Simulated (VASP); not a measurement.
# AlN (F-43m) in VASP: notebook, part 2 of 2

VASP 6.6.1. The steps go on from the part before.

### 3 Relaxation of cell and atoms, PBE

This run uses another cell than the first one, of 10.42 Å³/atom.

File INCAR:

```
SYSTEM = AlN
  PREC = Accurate
  ENCUT = 600
  EDIFF = 1E-7
  ISMEAR = 0
  SIGMA = 0.02
  LREAL = .False.
  LASPH = .True.
  NELM = 120
  ALGO = Normal
  ISIF = 3
  LWAVE = .False.
  LCHARG = .False.
  GGA = PE
  IBRION = 2
  NSW = 100
  EDIFFG = -0.002
  GGA_COMPAT = .False.
  NELMIN = 4
```

File KPOINTS:

```
regular mesh
0
Gamma
  10 10 10
  0 0 0
```

File POSCAR:

```
AlN
1.0
    0.0000000000      2.1839935600      2.1839935600
    2.1839935600      0.0000000000      2.1839935600
    2.1839935600      2.1839935600      0.0000000000
Al N
1 1
Direct
    0.0000000000      0.0000000000      0.0000000000
    0.2500000000      0.2500000000      0.2500000000
```

Potentials or basis: VASP PAW PBE potentials, release 64 (Al, N).

On the command line:

```console
$ cat potpaw_PBE.64/Al/POTCAR potpaw_PBE.64/N/POTCAR > POTCAR
$ mpirun -np 1 vasp_std > vasp.out
```

OUTCAR:

```text
SYSTEM = AlN
   PREC = Accurate
   ENCUT = 600
   EDIFF = 1E-7
   ISMEAR = 0
   LREAL = .False.
   LASPH = .True.
   NELM = 120
   ISIF = 3
   GGA = PE
   IBRION = 2
   NSW = 100
   EDIFFG = -0.002
   NELMIN = 4

 ion  position               nearest neighbor table
   1  0.000  0.000  0.000-   2 1.89   2 1.89   2 1.89   2 1.89
   2  0.250  0.250  0.250-   1 1.89   1 1.89   1 1.89   1 1.89

  LATTYP: Found a face centered cubic cell.
 ALAT       =     4.3679871200

  Lattice vectors:

 A1 = (   0.0000000000,   2.1839935600,   2.1839935600)
 A2 = (   2.1839935600,   0.0000000000,   2.1839935600)
 A3 = (   2.1839935600,   2.1839935600,   0.0000000000)

Analysis of symmetry for initial positions (statically):
=====================================================================
 Subroutine PRICEL returns:
 Original cell was already a primitive cell.

 Routine SETGRP: Setting up the symmetry group for a
 face centered cubic supercell.

 Subroutine GETGRP returns: Found 24 space group operations
 (whereof 24 operations were pure point group operations)
 out of a pool of 48 trial point group operations.

The static configuration has the point symmetry T_d .

Analysis of symmetry for dynamics (positions and initial velocities):
=====================================================================
 Subroutine PRICEL returns:
 Original cell was already a primitive cell.

 Routine SETGRP: Setting up the symmetry group for a
 face centered cubic supercell.

 Subroutine GETGRP returns: Found 24 space group operations
 (whereof 24 operations were pure point group operations)
 out of a pool of 48 trial point group operations.

The dynamic configuration has the point symmetry T_d .

 Subroutine INISYM returns: Found 24 space group operations
 (whereof 24 operations are pure point group operations),
 and found     1 'primitive' translations
[... 127 lines left out ...]
 non-spin polarized calculation
 Gauss-broadening in eV      SIGMA  =   0.02
  energy-cutoff  :      600.00
  volume of cell :       20.83
 maximum number of plane-waves:       725
 NGX is ok and might be reduce to    28

--------------------------------------- Ionic step        1  -------------------------------------------

 number of electron       7.9999999 magnetization

 Free energy of the ion-electron system (eV)
  ---------------------------------------------------
  ext. energy  EPLUGINS =         0.00000000
  ---------------------------------------------------
  free energy    TOTEN  =       -14.84195160 eV

  energy without entropy =      -14.84195160  energy(sigma->0) =      -14.84195160

------------------------ aborting loop because EDIFF is reached ----------------------------------------

  FORCE on cell =-STRESS in cart. coord.  units (eV):
  Direction    XX          YY          ZZ          XY          YZ          ZX
  --------------------------------------------------------------------------------------
  -------------------------------------------------------------------------------------
  Total        0.5821399      0.5821399      0.5821399      0.0000000     -0.0000000      0.0000000
  in kB       44.7665778     44.7665778     44.7665778      0.0000000     -0.0000000      0.0000000
  external PRESSURE =      44.7665778 kB  Pullay stress =       0.0000000 kB
[... 59 lines left out ...]
--------------------------------------- Ionic step        3  -------------------------------------------

 number of electron       8.0000000 magnetization

 Free energy of the ion-electron system (eV)
  ---------------------------------------------------
  ext. energy  EPLUGINS =         0.00000000
  ---------------------------------------------------
  free energy    TOTEN  =       -14.84832687 eV

  energy without entropy =      -14.84832687  energy(sigma->0) =      -14.84832687

 E-fermi :   5.8706     XC(G=0): -10.8376

 val. band max:        5.7624957739   @ k =   0.0000   0.0000   0.0000
 cond. band min:       9.0690391415   @ k =   0.5000   0.5000   0.0000
 fundamental gap:      3.3065433675
 Fermi energy:         5.8706012334

 k-point     1 :       0.0000    0.0000    0.0000
  band No.  band energies     occupation
      1      -9.0916      2.00000
      2       5.7625      2.00000
      3       5.7625      2.00000
      4       5.7625      2.00000
      5       9.7640      0.00000
      6      18.1054      0.00000
      7      18.1054      0.00000
      8      18.1054      0.00000
[... 243 lines left out ...]
 k-point    24 :       0.4000    0.3000    0.0000
  band No.  band energies     occupation
      1      -7.1445      2.00000
      2       1.6588      2.00000
      3       4.0849      2.00000
      4       4.3783      2.00000
      5      10.6291      0.00000
      6      15.1482      0.00000
      7      17.7550      0.00000
      8      20.1087      0.00000

 [... further k-points ...]

------------------------ aborting loop because EDIFF is reached ----------------------------------------

  FORCE on cell =-STRESS in cart. coord.  units (eV):
  Direction    XX          YY          ZZ          XY          YZ          ZX
  --------------------------------------------------------------------------------------
  -------------------------------------------------------------------------------------
  Total       -0.0004275     -0.0004275     -0.0004275      0.0000000      0.0000000      0.0000000
  in kB       -0.0321528     -0.0321528     -0.0321528      0.0000000      0.0000000      0.0000000
  external PRESSURE =      -0.0321528 kB  Pullay stress =       0.0000000 kB
[... 17 lines left out ...]
  FREE ENERGIE OF THE ION-ELECTRON SYSTEM (eV)
  ---------------------------------------------------
  free  energy   TOTEN  =       -14.8483268706 eV

  energy  without entropy=      -14.8483268706  energy(sigma->0) =      -14.84832687

 reached required accuracy - stopping structural energy minimisation
```

OSZICAR:

```text
N       E                     dE             d eps       ncg     rms          rms(c)
DAV:   1     0.137849448532E+02    0.13785E+02   -0.43435E+03   768   0.937E+02
DAV:   2    -0.165134058554E+02   -0.30298E+02   -0.29512E+02   952   0.162E+02
DAV:   3    -0.172204721892E+02   -0.70707E+00   -0.70707E+00   904   0.312E+01
[... 24 lines left out ...]
DAV:   3    -0.148483892389E+02    0.82854E-04   -0.71647E-04   856   0.295E-01    0.534E-02
DAV:   4    -0.148483330533E+02    0.56186E-04   -0.30879E-05   960   0.530E-02    0.230E-02
DAV:   5    -0.148483265464E+02    0.65069E-05   -0.74626E-06   800   0.256E-02    0.116E-02
DAV:   6    -0.148483267946E+02   -0.24822E-06   -0.96655E-08   880   0.321E-03    0.343E-03
DAV:   7    -0.148483268706E+02   -0.76060E-07   -0.62930E-08   384   0.171E-03
   3 F= -.14848327E+02 E0= -.14848327E+02  d E =-.637528E-02
```

Run time: 28 s. Hardware: 1 thread of Intel Xeon 8481C, shared host; peak memory 0.16 GiB.

Results:

| Quantity | Value |
| --- | --- |
| Free energy | -14.8483 eV |
| Relaxed volume | 10.65 Å³/atom |
| Relaxed cell | a = 3.112 Å, b = 3.112 Å, c = 3.112 Å, α = 60.00°, β = 60.00°, γ = 60.00° |
| Space group after relaxing (to 0.1 Å) | F-43m (No. 216) |
| Energy gained by relaxing | 3.2 meV/atom |
| Ionic steps | 3 |
| Pressure after relaxing | 0.0 GPa |
| Band gap on the k mesh | 3.31 eV (least direct gap 4.00 eV) |

Step by step:
```
step  energy change (eV)  largest force (eV/Å)  pressure (GPa)  volume (Å³)
   1              0.0000                0.0000            4.48        20.83
   2             -0.0014                0.0000           -3.67        21.72
   3             -0.0064                0.0000            0.00        21.30
```

Final structure:
```
Al N
1.0
     0.00000    2.20017    2.20017
     2.20017    0.00000    2.20017
     2.20017    2.20017    0.00000
Al N
1 1
Direct
  0.00000 0.00000 0.00000
  0.25000 0.25000 0.25000
```

Levels at points of the mesh, in eV from the valence-band top:
```tsv
k point	band 1	band 2	band 3	band 4	band 5	band 6	band 7	band 8
(0.00, 0.00, 0.00)	-14.85	0.00	0.00	0.00	4.00	12.34	12.34	12.34
(0.50, 0.00, 0.00)	-12.87	-5.76	-0.48	-0.48	7.18	9.71	11.01	11.01
(0.50, 0.50, 0.00)	-12.26	-4.84	-1.75	-1.75	3.31	8.48	13.66	15.46
```
